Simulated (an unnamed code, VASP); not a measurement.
# Two plane-wave programs on Ti

```
CELL_PARAMETERS angstrom
-4.57910 0.00000 0.00000
-2.28955 3.96562 2.83176
-2.28955 3.96562 -2.83176
ATOMIC_POSITIONS crystal
Ti 0.00000 0.00000 0.00000
Ti 0.00000 0.50000 0.50000
Ti 0.67907 0.56250 0.10417
Ti 0.65426 0.06250 0.60417
Ti 0.34574 0.43750 0.89583
Ti 0.32093 0.93750 0.39583
```

Change from the starting cell: mode 4 frozen in at -0.057 Å and mode 5 at -0.118 Å (largest displacements).

Alike in both runs: task single point; functional PBE; k mesh 10 × 10 × 10; occupations gaussian, width 0.15 eV; no spin polarisation.

|  | VASP | unnamed code |
| --- | --- | --- |
| version | VASP 6.6.1 | unnamed code |
| potentials or method | VASP PAW PBE potentials, release 64 (Ti_sv) | scalar-relativistic, plane waves, PAW |
| plane-wave cutoff (eV) | 550 | 520 |
| valence electrons in the cell | 72 | 72 |

```tsv
	VASP	unnamed code	unnamed code less VASP
gap on the k mesh at the Fermi level (eV)	none	none	-
pressure (GPa)	-0.1	0.1	+0.19
traceless stress, the component that is largest in VASP (GPa)	0.48	0.47	-0.009
rms of the force components (eV/Å)	0.179	0.181	+0.0015
```

Atom by atom the forces differ by 0.002 eV/Å (rms over components). A gap of «none» marks a metal or a gap that the smearing closes. With one functional, cell and mesh, what is left measures potentials, basis and numerics.

How long it took:

- unnamed code: 21 s of wall time on 4 threads of an Intel Xeon Platinum 8488C (Sapphire Rapids), started by `dft run input.yaml --threads 4 --pin off --max-ram 8192MiB --backend cpu --events-out ev --progress --plain --runs-dir out`.

Each time is that of a single run on a host shared with other jobs, which can slow it. A time includes anything else that the run computed. The unnamed code was a development build.
